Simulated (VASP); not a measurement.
# GaN (R3m) in VASP: single point with r2SCAN

Aim: the single point of GaN with r2SCAN.

Everything below comes from runs of VASP 6.6.1. Logs are shortened: lines on timing, memory, paths and dates and some standing lists are left out, and cuts for length are marked.

**1. The cell of the first run**

The structure is trigonal, space group R3m (No. 160). The conventional cell has a = 3.127 Å, b = 3.127 Å, c = 7.880 Å, α = 90.00°, β = 90.00°, γ = 120.00°. Within 2.6 Å of Ga (site symmetry 3m) lie 6 N at 1.97 to 2.58 Å. N (site symmetry 3m) has 6 Ga at 1.97 to 2.58 Å within 2.6 Å.

**2. Single point, r2SCAN (strained and its atoms moved)**

POSCAR

```
GaN
1.0
    0.0427047000      2.2535056666      2.2535056666
    2.2535056666      0.0427047000      2.2535056666
    2.2535056666      2.2535056666      0.0427047000
Ga N
1 1
Direct
   -0.0337989887     -0.0337989887     -0.0337989887
    0.5337989887      0.5337989887      0.5337989887
```

INCAR.step1

```
SYSTEM = GaN
PREC = Accurate ; ENCUT = 910
ISMEAR = 0 ; SIGMA = 0.02
LREAL = .FALSE. ; LASPH = .TRUE.
NELM = 120 ; NBANDS = 16
GGA = PE ; ALGO = Normal
EDIFF = 1E-5 ; LWAVE = .TRUE.
LCHARG = .FALSE. ; GGA_COMPAT = .FALSE.
```

INCAR.step2

```
SYSTEM = GaN
PREC = Accurate ; ENCUT = 910
EDIFF = 1E-6 ; ISMEAR = 0
SIGMA = 0.02 ; LREAL = .FALSE.
LASPH = .TRUE. ; NELM = 120
ALGO = Normal ; ISIF = 2
LWAVE = .FALSE. ; LCHARG = .TRUE.
METAGGA = R2SCAN ; LMIXTAU = .TRUE.
LELF = .TRUE. ; LVHAR = .TRUE.
NBANDS = 16 ; ISTART = 1
GGA_COMPAT = .FALSE.
```

KPOINTS

```
Automatic mesh
0
G
  12 12 12
  0 0 0
```

Potentials or basis: VASP PAW PBE potentials, release 64 (Ga_d, N_h).

The run is started by

```sh
cat potpaw_PBE.64/Ga_d/POTCAR potpaw_PBE.64/N_h/POTCAR > POTCAR
cp INCAR.step1 INCAR
mpirun -np 1 vasp_std > vasp.out
cp INCAR.step2 INCAR
mpirun -np 1 vasp_std > vasp.out
```

OUTCAR:

```text
SYSTEM = GaN
   PREC = Accurate
   ENCUT = 910
   EDIFF = 1E-6
   ISMEAR = 0
   LREAL = .FALSE.
   LASPH = .TRUE.
   NELM = 120
   ISIF = 2
   METAGGA = R2SCAN
   ISTART = 1

 ion  position               nearest neighbor table
   1  0.966  0.966  0.966-   2 1.97   2 1.97   2 1.97
   2  0.534  0.534  0.534-   1 1.97   1 1.97   1 1.97

  LATTYP: Found a trigonal (rhomboedric) cell.
 ALAT       =     3.1872243834
 COS(alpha) =     0.5188571758

  Lattice vectors:

 A1 = (   0.0427047000,   2.2535056666,   2.2535056666)
 A2 = (   2.2535056666,   0.0427047000,   2.2535056666)
 A3 = (   2.2535056666,   2.2535056666,   0.0427047000)

Analysis of symmetry for initial positions (statically):
=====================================================================
 Subroutine PRICEL returns:
 Original cell was already a primitive cell.

 Routine SETGRP: Setting up the symmetry group for a
 trigonal (rhombohedral) supercell.

 Subroutine GETGRP returns: Found  6 space group operations
 (whereof  6 operations were pure point group operations)
 out of a pool of 12 trial point group operations.

The static configuration has the point symmetry C_3v.

Analysis of symmetry for dynamics (positions and initial velocities):
=====================================================================
 Subroutine PRICEL returns:
 Original cell was already a primitive cell.

 Routine SETGRP: Setting up the symmetry group for a
 trigonal (rhombohedral) supercell.

 Subroutine GETGRP returns: Found  6 space group operations
 (whereof  6 operations were pure point group operations)
 out of a pool of 12 trial point group operations.

The dynamic configuration has the point symmetry C_3v.

 Subroutine INISYM returns: Found  6 space group operations
 (whereof  6 operations are pure point group operations),
 and found     1 'primitive' translations

----------------------------------------------------------------------------------------

                                     Primitive cell

  volume of cell :      22.2374

  direct lattice vectors                    reciprocal lattice vectors
     0.042704700  2.253505667  2.253505667    -0.228285189  0.224039563  0.224039563
     2.253505667  0.042704700  2.253505667     0.224039563 -0.228285189  0.224039563
     2.253505667  2.253505667  0.042704700     0.224039563  0.224039563 -0.228285189

  length of vectors
     3.187224383  3.187224383  3.187224383     0.390514506  0.390514506  0.390514506

  position of ions in fractional coordinates (direct lattice)
[... 79 lines left out ...]
   EDIFF  = 0.1E-05   stopping-criterion for ELM
   LREAL  =      F    real-space projection
   EDIFFG = 0.1E-04   stopping-criterion for IOM
   NSW    =      0    number of steps for IOM
   IBRION =     -1    ionic relax: 0-MD 1-quasi-New 2-CG
   NFREE  =      0    steps in history (QN), initial steepest desc. (CG)
   ISIF   =      2    stress and relaxation
   ISYM   =      2    0-nonsym 1-usesym 2-fastsym
   POTIM  = 0.5000    time-step for ionic-motion
   TEBEG  =    0.0;   TEEND  =   0.0 temperature during run
   PSTRESS=    0.0 pullay stress
   NELECT =      18.0000    total number of electrons
   NUPDOWN=      -1.0000    fix difference up-down
   EMIN   =  10.00;   EMAX   =-10.00  energy-range for DOS
   EFERMI =   0.00;   METHOD = LEGACY
   ISMEAR =     0;   SIGMA  =   0.02  broadening in eV -4-tet -1-fermi 0-gaus
   EFERMI_NEDOS =   21; number of points for ismear=-14 and -15
   IALGO  =     38    algorithm
   IMIX   =      4    mixing-type and parameters
     AMIX     =   0.40;   BMIX     =  1.00
     AMIX_MAG =   1.60;   BMIX_MAG =  1.00
  volume/ion in A,a.u.               =      11.12        75.03
  Fermi-wavevector in a.u.,A,eV,Ry     =   1.525707  2.883168 31.671395  2.327782
  Thomas-Fermi vector in A             =   2.633840
   LORBIT       =      0    0 simple, 1 ext, 2 COOP (PROOUT), +10 PAW based schemes
   METAGGA = R2SCAN    functional components
   LHFCALC =     F    Hartree Fock is set to
   AEXX    =    0.0000 exact exchange contribution
   IVDW    =     0    specifies the selected vdW correction
   LEPSILON=     F    determine dielectric tensor
   LRPA    =     F    only Hartree local field effects (RPA)
 non-spin polarized calculation
 Gauss-broadening in eV      SIGMA  =   0.02
  energy-cutoff  :      910.00
  volume of cell :       22.24
 maximum number of plane-waves:      1405
   NGX = 15   NGY = 15   NGZ = 15

 number of electron      17.9999999 magnetization

 Free energy of the ion-electron system (eV)
  ---------------------------------------------------
  ext. energy  EPLUGINS =         0.00000000
  ---------------------------------------------------
  free energy    TOTEN  =       -20.75540426 eV

  energy without entropy =      -20.75540426  energy(sigma->0) =      -20.75540426

 E-fermi :   6.2345     XC(G=0): -12.9999

 val. band max:        6.0843534929   @ k =   0.0000   0.0000   0.0000
 cond. band min:       6.7327755093   @ k =   0.5000   0.5000   0.0000
 fundamental gap:      0.6484220164
 Fermi energy:         6.2345010789

 k-point     1 :       0.0000    0.0000    0.0000
  band No.  band energies     occupation
      1     -10.8697      2.00000
      2      -8.3940      2.00000
      3      -8.3838      2.00000
      4      -8.3838      2.00000
      5      -8.3100      2.00000
      6      -8.3100      2.00000
[... 433 lines left out ...]
      3      -8.3571      2.00000
      4      -8.2897      2.00000
      5      -8.1721      2.00000
      6      -6.8218      2.00000
[... 8 lines left out ...]
     15      25.7389      0.00000
     16      26.7641      0.00000

 [... further k-points ...]

------------------------ aborting loop because EDIFF is reached ----------------------------------------

  FORCE on cell =-STRESS in cart. coord.  units (eV):
  Direction    XX          YY          ZZ          XY          YZ          ZX
  --------------------------------------------------------------------------------------
  -------------------------------------------------------------------------------------
  Total       -1.2614400     -1.2614400     -1.2614400      0.0871397      0.0871397      0.0871397
  in kB      -90.8852887    -90.8852887    -90.8852887      6.2783146      6.2783146      6.2783146
  external PRESSURE =     -90.8852887 kB  Pullay stress =       0.0000000 kB

 VOLUME and BASIS-vectors are now :
 -----------------------------------------------------------------------------
  energy-cutoff  :      910.00
  volume of cell :       22.24
      direct lattice vectors                 reciprocal lattice vectors
     0.042704700  2.253505667  2.253505667    -0.228285189  0.224039563  0.224039563
     2.253505667  0.042704700  2.253505667     0.224039563 -0.228285189  0.224039563
     2.253505667  2.253505667  0.042704700     0.224039563  0.224039563 -0.228285189

 POSITION                                       TOTAL-FORCE (eV/Angst)
 -----------------------------------------------------------------------------------
      4.39594      4.39594      4.39594        -0.152442     -0.152442     -0.152442
      2.42863      2.42863      2.42863         0.152442      0.152442      0.152442
 -----------------------------------------------------------------------------------
    total drift:                               -0.001237     -0.001237     -0.001237

  FREE ENERGIE OF THE ION-ELECTRON SYSTEM (eV)
  ---------------------------------------------------
  free  energy   TOTEN  =       -20.7554042554 eV

  energy  without entropy=      -20.7554042554  energy(sigma->0) =      -20.75540426
```

Run time: 2.1 min. Hardware: 1 thread of Intel Xeon 6975P-C (Granite Rapids), shared host; peak memory 0.3 GiB.

What came out:

| Property | Result |
| --- | --- |
| Free energy | -20.7554 eV |
| Pressure | -9.1 GPa |
| Largest force | 0.264 eV/Å |
| Band gap on the k mesh | 0.65 eV (least direct gap 0.98 eV) |

Forces on the atoms (eV/Å):
```
Ga  -0.152 -0.152 -0.152
N    0.152  0.152  0.152
```

Caveat: the cell differs from its parent crystal (strained and its atoms moved); the cutoff is under 1.25 times the usual one of these potentials, so pressure, stress and relaxed cells hold a basis-set (Pulay) error; the cell stands under tension; the PAW data sets were made with another functional, which shifts forces and pressure a little.
